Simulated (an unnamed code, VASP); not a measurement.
# LiNbO3: VASP beside the unnamed code

```
CELL_PARAMETERS angstrom
2.55149 1.47311 4.59710
-2.55149 1.47311 4.59710
0.00000 -2.94621 4.59710
ATOMIC_POSITIONS crystal
Li 0.28256 0.28256 0.28256
Li 0.78256 0.78256 0.78256
Nb 0.00006 0.00006 0.00006
Nb 0.50006 0.50006 0.50006
O 0.10487 0.36612 0.71820
O 0.71820 0.10487 0.36612
O 0.36612 0.71820 0.10487
O 0.21820 0.86612 0.60487
O 0.86612 0.60487 0.21820
O 0.60487 0.21820 0.86612
```

Alike in both runs: functional r2SCAN; k mesh 6 × 6 × 6; occupations fermi-dirac, width 0.02 eV; no spin polarisation.

The unnamed code relaxed the structure, and its values are those at the end. VASP's run is a single point on that final structure, the one shown.

```csv
,VASP,unnamed code
version,VASP 6.6.1,unnamed code
potentials or method,"VASP PAW PBE potentials, release 64 (Li_sv, Nb_sv, O)",PAW plane waves
plane-wave cutoff (eV),520,500
valence electrons in the cell,68,68
```

|  | VASP | unnamed code | unnamed code less VASP |
| --- | --- | --- | --- |
| gap on the k mesh at the Fermi level (eV) | 4.06 | 4.08 | +0.016 |
| rms of the force components (eV/Å) | 0.018 | 0.003 | -0.0157 |

VASP's potentials were made for PBE, not for r2SCAN. The unnamed code's warnings: stress scf threshold loose.

Noted on VASP's run: the cutoff is under 1.25 times that of the potentials, so the pressure is a little rough.

Run times:

- unnamed code: 16 s of wall time on 4 threads of an AMD EPYC 9R45 (Zen 5), started by `dft run input.yaml --threads 4 --pin off --max-ram 10240MiB --backend cpu --events-out ev --progress --plain --runs-dir out`.

Each time is that of a single run on a host shared with other jobs, which can slow it. The unnamed code's time covers its whole relaxation, of 5 steps. The unnamed code was a development build.
